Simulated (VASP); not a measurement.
# Sn8BO16 (a cell with a defect) in VASP: notebook, part 2 of 2

VASP 6.6.1. Earlier steps stand in the parts before.

### Step 4. Single point, PBE

File INCAR:

```
SYSTEM = Sn8BO16
PREC = Accurate ; ENCUT = 520
EDIFF = 1E-6 ; ISMEAR = -1
SIGMA = 0.01 ; LREAL = .False.
LASPH = .True. ; NELM = 120
ALGO = Normal ; ISIF = 2
LWAVE = .False. ; LCHARG = .False.
GGA = PE ; NELECT = 208.0
NBANDS = 124 ; GGA_COMPAT = .False.
```

File KPOINTS:

```
Automatic mesh
0
Gamma
  1 1 1
  0 0 0
```

File POSCAR:

```
Sn8BO16
1.0
    4.8274600320      4.8274600320      0.0000000000
   -4.8274600320      4.8274600320      0.0000000000
    0.0000000000      0.0000000000      6.4759066843
Sn O B
8 16 1
Direct
   -0.0145380252      0.5156986297      0.2618142453
    0.5187231478     -0.0111492177      0.2614269796
   -0.0113149512     -0.0156022154     -0.0115547974
    0.5152077740      0.5200924608     -0.0117039017
   -0.0098364012      0.4845632977      0.7465996390
    0.5137794437      0.0198115738      0.7464332621
    0.0200809290     -0.0086971758      0.5034177843
    0.4845073135      0.5128727359      0.5033043229
    0.0111702308      0.8133990400      0.2454396937
    0.4413629338      0.2980057258      0.2356732808
    0.0618408195      0.2056358018      0.2355516662
    0.4927359318      0.6909402861      0.2448687778
    0.2983554649      0.0627927133      0.0133109006
    0.8134404623      0.4963470673      0.0055522717
    0.2057920751      0.4411271094      0.0132117807
    0.6907958630      0.0051806631      0.0046852771
    0.0139951781      0.7908007552      0.7525158807
    0.5093563517      0.3215055838      0.7474147524
   -0.0025822642      0.1833818556      0.7473454721
    0.4897571341      0.7135000629      0.7525194179
    0.3213622943      0.0010500783      0.5033529051
    0.7907046707      0.4954233739      0.4967965314
    0.1832112375      0.5036892972      0.5032310216
    0.7135204538      0.0132426811      0.4966051141
    0.2516328825      0.2521374027      0.1242631204
```

Potentials or basis: VASP PAW PBE potentials, release 64 (Sn_d, O, B).

The run is started by

```sh
cat potpaw_PBE.64/Sn_d/POTCAR potpaw_PBE.64/O/POTCAR potpaw_PBE.64/B/POTCAR > POTCAR
mpirun -np 1 vasp_gam > vasp.out
```

OUTCAR:

```text
SYSTEM = Sn8BO16
   PREC = Accurate
   ENCUT = 520
   EDIFF = 1E-6
   ISMEAR = -1
   LREAL = .False.
   LASPH = .True.
   NELM = 120
   ISIF = 2
   GGA = PE
   NELECT = 208.0

 ion  position               nearest neighbor table
   1  0.985  0.516  0.262-  22 2.03  14 2.04   9 2.04  23 2.07  11 2.19  15 2.26  25 2.71   5 3.15
                             5 3.34   7 3.61   3 3.66   4 3.67   8 3.75
   2  0.519  0.989  0.261-  24 2.03  16 2.04  12 2.04  21 2.07  10 2.18  13 2.26  25 2.71   6 3.15
                             6 3.34   8 3.61   4 3.66   3 3.66   7 3.75
   3  0.989  0.984  0.988-  17 2.03   9 2.04  16 2.04  19 2.07  13 2.19  11 2.26  25 2.71   7 3.15
                             7 3.34   6 3.61   1 3.66   2 3.66   5 3.75   5 3.76
   4  0.515  0.520  0.988-  20 2.03  12 2.04  14 2.05  18 2.07  15 2.19  10 2.26  25 2.71   8 3.15
                             8 3.34   5 3.61   2 3.66   1 3.67   6 3.75   6 3.76
   5  0.990  0.485  0.747-  19 2.06  23 2.06  14 2.07  17 2.10  22 2.12  15 2.29   1 3.15   1 3.34
                             4 3.61   7 3.72   8 3.73   3 3.75   3 3.76
   6  0.514  0.020  0.746-  21 2.05  18 2.06  16 2.07  20 2.10  24 2.12  13 2.29   2 3.15   2 3.34
                             3 3.61   8 3.72   7 3.72   4 3.75   4 3.76
   7  0.020  0.991  0.503-  21 2.06  19 2.06   9 2.07  24 2.10  17 2.12  11 2.29   3 3.15   3 3.34
                             1 3.61   5 3.72   6 3.72   2 3.75
   8  0.485  0.513  0.503-  18 2.06  23 2.06  12 2.07  22 2.09  20 2.12  10 2.29   4 3.15   4 3.34
                             2 3.61   6 3.72   5 3.73   1 3.75
   9  0.011  0.813  0.245-   3 2.04   1 2.04   7 2.07
  10  0.441  0.298  0.236-  25 1.52   2 2.18   4 2.26   8 2.29
  11  0.062  0.206  0.236-  25 1.52   1 2.19   3 2.26   7 2.29
  12  0.493  0.691  0.245-   4 2.04   2 2.04   8 2.07
  13  0.298  0.063  0.013-  25 1.51   3 2.19   2 2.26   6 2.29
  14  0.813  0.496  0.006-   1 2.04   4 2.05   5 2.07
  15  0.206  0.441  0.013-  25 1.51   4 2.19   1 2.26   5 2.29
  16  0.691  0.005  0.005-   2 2.04   3 2.04   6 2.07
  17  0.014  0.791  0.753-   3 2.03   5 2.10   7 2.12
  18  0.509  0.322  0.747-   8 2.06   6 2.06   4 2.07
  19  0.997  0.183  0.747-   5 2.06   7 2.06   3 2.07
  20  0.490  0.714  0.753-   4 2.03   6 2.10   8 2.12
  21  0.321  0.001  0.503-   6 2.05   7 2.06   2 2.07
  22  0.791  0.495  0.497-   1 2.03   8 2.09   5 2.12
[... 192 lines left out ...]
   LRPA    =     F    only Hartree local field effects (RPA)
 non-spin polarized calculation
  energy-cutoff  :      520.00
  volume of cell :      301.83
 maximum number of plane-waves:      4061
 NGX is ok and might be reduce to    50

 number of electron     208.0000026 magnetization

 Free energy of the ion-electron system (eV)
  ---------------------------------------------------
  ext. energy  EPLUGINS =         0.00000000
  ---------------------------------------------------
  free energy    TOTEN  =      -177.08431313 eV

  energy without entropy =     -177.08431313  energy(sigma->0) =     -177.08431313

 E-fermi :   5.7681     XC(G=0): -10.9223

 val. band max:        5.5201576831   @ k =   0.0000   0.0000   0.0000
 cond. band min:       6.3798083290   @ k =   0.0000   0.0000   0.0000
 fundamental gap:      0.8596506459
 Fermi energy:         5.7681042877

 k-point     1 :       0.0000    0.0000    0.0000
  band No.  band energies     occupation
      1     -15.2440      2.00000
      2     -15.0855      2.00000
      3     -15.0827      2.00000
      4     -15.0734      2.00000
      5     -14.8835      2.00000
      6     -14.8286      2.00000
[... 108 lines left out ...]
    115      12.6160      0.00000
    116      12.7668      0.00000
 [bands above 116 left out]

------------------------ aborting loop because EDIFF is reached ----------------------------------------

  FORCE on cell =-STRESS in cart. coord.  units (eV):
  Direction    XX          YY          ZZ          XY          YZ          ZX
  --------------------------------------------------------------------------------------
  -------------------------------------------------------------------------------------
  Total      -33.8055722    -33.5933084    -32.7701508     -0.0295024      0.1045857     -0.0098643
  in kB     -179.4448182   -178.3180918   -173.9486536     -0.1566029      0.5551560     -0.0523609
  external PRESSURE =    -177.2371879 kB  Pullay stress =       0.0000000 kB

 VOLUME and BASIS-vectors are now :
 -----------------------------------------------------------------------------
  energy-cutoff  :      520.00
  volume of cell :      301.83
      direct lattice vectors                 reciprocal lattice vectors
     4.827460032  4.827460032  0.000000000     0.103574136  0.103574136  0.000000000
    -4.827460032  4.827460032  0.000000000    -0.103574136  0.103574136  0.000000000
     0.000000000  0.000000000  6.475906684     0.000000000  0.000000000  0.154418531

 POSITION                                       TOTAL-FORCE (eV/Angst)
 -----------------------------------------------------------------------------------
      2.26776      7.24679      1.69548         0.053737      0.026945      0.094535
     -2.26952      7.27775      1.69298        -0.032497     -0.014686      0.129207
      0.02070      9.52498      6.40108        -0.013538      0.075345     -0.127681
     -0.02358      4.99787      6.40011         0.056012     -0.060451     -0.102253
      2.44077      7.11919      4.83491        -0.104516      0.130853     -0.115466
      2.38461      2.57589      4.83383         0.103301     -0.105028     -0.108792
[... 17 lines left out ...]
      3.38056      3.50842      3.21597         0.075369      0.013098     -0.013551
     -0.00244      2.43193      0.80472         0.043305      0.006801      0.023236
 -----------------------------------------------------------------------------------
    total drift:                                0.000979     -0.000257     -0.000344

  FREE ENERGIE OF THE ION-ELECTRON SYSTEM (eV)
  ---------------------------------------------------
  free  energy   TOTEN  =      -177.0843131262 eV

  energy  without entropy=     -177.0843131262  energy(sigma->0) =     -177.08431313
```

OSZICAR:

```text
N       E                     dE             d eps       ncg     rms          rms(c)
DAV:   1     0.488186600745E+04    0.48819E+04   -0.91995E+04   288   0.308E+03
DAV:   2     0.112914126213E+04   -0.37527E+04   -0.35717E+04   256   0.924E+02
DAV:   3    -0.452754796449E+02   -0.11744E+04   -0.10954E+04   292   0.353E+02
DAV:   4    -0.192302294796E+03   -0.14703E+03   -0.14323E+03   296   0.139E+02
DAV:   5    -0.199043825618E+03   -0.67415E+01   -0.66756E+01   288   0.298E+01    0.298E+01
DAV:   6    -0.176629153653E+03    0.22415E+02   -0.80479E+01   376   0.667E+01    0.110E+01
DAV:   7    -0.177172094349E+03   -0.54294E+00   -0.10143E+01   288   0.101E+01    0.658E+00
DAV:   8    -0.177153258665E+03    0.18836E-01   -0.16033E+00   344   0.689E+00    0.177E+00
DAV:   9    -0.177076256010E+03    0.77003E-01   -0.42961E-01   352   0.480E+00    0.387E-01
DAV:  10    -0.177083877420E+03   -0.76214E-02   -0.54882E-02   280   0.917E-01    0.319E-01
DAV:  11    -0.177084021142E+03   -0.14372E-03   -0.34821E-03   360   0.395E-01    0.137E-01
DAV:  12    -0.177084264811E+03   -0.24367E-03   -0.16326E-03   376   0.216E-01    0.355E-02
DAV:  13    -0.177084302475E+03   -0.37664E-04   -0.21976E-04   312   0.689E-02    0.114E-02
DAV:  14    -0.177084310664E+03   -0.81893E-05   -0.23522E-05   296   0.254E-02    0.677E-03
DAV:  15    -0.177084312497E+03   -0.18328E-05   -0.58731E-06   232   0.108E-02    0.323E-03
DAV:  16    -0.177084313126E+03   -0.62921E-06   -0.10194E-06   168   0.654E-03
   1 F= -.17708431E+03 E0= -.17708431E+03  d E =-.879788E-11
```

stdout:

```text
POSCAR found type information on POSCAR SnO B
 POSCAR found :  3 types and      25 ions
 scaLAPACK will be used
 -----------------------------------------------------------------------------
|                                                                             |
|                                                                             |
|     You have a (more or less) 'large supercell' and for larger cells it     |
|     might be more efficient to use real-space projection operators.         |
|     Therefore, try LREAL= Auto in the INCAR file.                           |
|     Mind: For very accurate calculation, you might also keep the            |
|     reciprocal projection scheme (i.e. LREAL=.FALSE.).                      |
|                                                                             |
 -----------------------------------------------------------------------------

 LDA part: xc-table for (Slater+PW92), standard interpolation
 POSCAR, INCAR and KPOINTS ok, starting setup
 FFT: planning ... GRIDC
 FFT: planning ... GRID_SOFT
 FFT: planning ... GRID
 WAVECAR not read
 entering main loop
 the old and the new charge density differ
 old charge density:   211.00000 new  208.00000
    0.298E+01
```

It took 75 s on 1 thread of Intel Xeon (Emerald Rapids), shared host; peak memory 0.33 GiB.

What came out:

```yaml
Free_energy: -177.0843 eV
Largest_force: 0.256 eV/Å
```

Forces on the atoms (eV/Å):
```
Sn   0.054  0.027  0.095
Sn  -0.032 -0.015  0.129
Sn  -0.014  0.075 -0.128
Sn   0.056 -0.060 -0.102
Sn  -0.105  0.131 -0.115
Sn   0.103 -0.105 -0.109
Sn  -0.132 -0.116  0.126
Sn   0.078  0.104  0.106
O   -0.223  0.088  0.016
O   -0.218 -0.042 -0.003
O    0.212  0.116 -0.010
O    0.220 -0.086  0.081
O   -0.085  0.179 -0.003
O    0.073  0.222 -0.054
O    0.053 -0.176  0.003
O   -0.114 -0.228 -0.024
O    0.008 -0.060  0.015
O   -0.028  0.161 -0.099
O    0.055 -0.228 -0.101
O   -0.023  0.064 -0.022
O    0.178  0.020  0.071
O   -0.050 -0.022  0.021
O   -0.185 -0.067  0.099
O    0.075  0.013 -0.014
B    0.043  0.007  0.023
```

Caveat: the k points lie up to 0.97 Å⁻¹ apart, too coarse for converged energies, forces and pressures; the cell carries a net charge on a neutralising background, which shifts energy and pressure; the cell is charged against a uniform background, so pressure and absolute levels hang on convention; spin-orbit coupling is left out, which moves the levels of the heavy elements.

### Step 5. Single point, PBE

File INCAR:

```
PREC = Accurate ; ENCUT = 520
EDIFF = 1E-6 ; ISMEAR = 0
SIGMA = 0.01 ; LREAL = F
LASPH = T ; NELM = 120
ALGO = Normal ; ISIF = 2
LWAVE = F ; LCHARG = F
GGA = PE ; NELECT = 208.0
NBANDS = 124 ; GGA_COMPAT = F
```

File KPOINTS:

```
Automatic mesh
0
Gamma
  1 1 1
  0.25 0.25 0.25
```

POSCAR is that of step 4.

The run is started by

```sh
cat potpaw_PBE.64/Sn_d/POTCAR potpaw_PBE.64/O/POTCAR potpaw_PBE.64/B/POTCAR > POTCAR
mpirun -np 1 vasp_std > vasp.out
```

It took 6 min on 1 thread of Intel Xeon 8481C, shared host; peak memory 0.4 GiB.

It converged, with:

```yaml
Free_energy: -179.7595 eV
Largest_force: 0.082 eV/Å
```

Forces in eV/Å, atoms in the order of the input:
```
Sn  -0.009  0.004 -0.034
Sn   0.036  0.007  0.002
Sn   0.023  0.009 -0.009
Sn   0.017  0.009  0.013
Sn  -0.011  0.021  0.019
Sn   0.005  0.003  0.024
Sn  -0.020 -0.020  0.002
Sn  -0.032  0.000 -0.017
O   -0.007 -0.002 -0.028
O    0.003  0.077  0.028
O   -0.011  0.001  0.021
O   -0.002  0.010  0.033
O    0.027 -0.031 -0.038
O   -0.017 -0.004 -0.003
O   -0.058  0.035 -0.032
O   -0.040  0.014  0.026
O    0.010 -0.021  0.006
O    0.013 -0.064  0.009
O    0.003 -0.012  0.009
O   -0.021  0.034 -0.025
O   -0.021 -0.049 -0.028
O    0.021 -0.052  0.021
O    0.009  0.008 -0.002
O    0.039  0.016 -0.012
B    0.043  0.006  0.017
```

Levels at points of the mesh, in eV from the Fermi level:
```
           k point  band 100  band 101  band 102  band 103  band 104  band 105  band 106  band 107  band 108  band 109
(0.25, 0.25, 0.25)     -0.57     -0.41     -0.32     -0.27     -0.14      2.74      4.31      4.40      4.86      4.93
```

Caveat: the cell carries a net charge on a neutralising background, which shifts energy and pressure; the cell is charged against a uniform background, so pressure and absolute levels hang on convention; spin-orbit coupling is left out, which moves the levels of the heavy elements.
